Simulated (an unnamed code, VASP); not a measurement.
One calculation of Cd3Se2S, two programs

```
Cd Se S
1.0
    -2.15890    2.15890    9.15520
     2.15890   -2.15890    9.15520
     2.15890    2.15890   -9.15520
Cd Se S
3 2 1
Cartesian
  0.0000 0.0000 12.3069
  0.0000 0.0000 6.0035
  0.0000 0.0000 0.0000
  2.1589 0.0000 7.5785
  2.1589 0.0000 1.5767
  0.0000 2.1589 4.5776
```

Alike in both runs: functional PBE; k mesh 10 × 10 × 10; no spin polarisation.

The unnamed code relaxed the structure, and its values are those at the end. VASP's run is a single point on that final structure, the one shown.

|  | VASP | unnamed code |
| --- | --- | --- |
| version | VASP 6.6.1 | unnamed code |
| potentials or method | VASP PAW PBE potentials, release 64 (Cd, Se, S) | scalar-relativistic, plane waves, PAW |
| plane-wave cutoff (eV) | 500 | 420 |
| occupations | gaussian, width 0.01 eV | fixed |
| valence electrons in the cell | 54 | 98 |

|  | VASP | unnamed code | unnamed code less VASP |
| --- | --- | --- | --- |
| gap on the k mesh at the Fermi level (eV) | 0.63 | 0.63 | +0.001 |
| least direct gap on the mesh (eV) | 0.63 | 0.63 | +0.001 |
| pressure (GPa) | 0.3 | 0.0 | -0.26 |

VASP's potentials hold 54 valence electrons a cell and the unnamed code's 98, so a difference there can come from the potentials and not from the codes.

How long it took:

- unnamed code: 87 s of wall time on 4 threads of an AMD EPYC 7R43 (Zen 3), started by `dft run input.yaml --threads 4 --pin off --max-ram 8192MiB --backend cpu --events-out ev --progress --plain --runs-dir out`.

Each time is that of a single run on a shared host, so it is rough. The unnamed code's time covers its whole relaxation, of 4 steps. The unnamed code was a development build. These times show the scale of the cost.
